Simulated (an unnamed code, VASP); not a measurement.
Ru in VASP and in the unnamed code

```
Ru
1.0
     2.75926    0.00000    0.00000
    -1.37963    2.38959    0.00000
     0.00000    0.00000    8.85802
Ru
4
Direct
  0.00000 0.00000 0.00000
  0.00000 0.00000 0.50000
  0.33333 0.66667 0.25000
  0.66667 0.33333 0.75000
```

Alike in both runs: task single point; functional RPBE; k mesh 15 × 15 × 4; occupations fermi-dirac, width 0.1 eV; no spin polarisation.

|  | VASP | unnamed code |
| --- | --- | --- |
| version | VASP 6.6.1 | unnamed code |
| potentials or method | VASP PAW PBE potentials, release 64 (Ru_pv) | plane waves (420 eV) with PAW, scalar-relativistic |
| plane-wave cutoff (eV) | 520 | 420 |
| valence electrons in the cell | 56 | 64 |

|  | VASP | unnamed code | unnamed code less VASP |
| --- | --- | --- | --- |
| pressure (GPa) | -10.6 | -10.5 | +0.08 |
| traceless stress, the component that is largest in VASP (GPa) | 0.39 | 0.40 | +0.006 |

VASP's potentials were made for PBE, not for RPBE. The functional is the same, so the differences come from potentials, cutoffs and numerics. VASP's potentials hold 56 valence electrons a cell and the unnamed code's 64, so a difference there can come from the potentials and not from the codes.
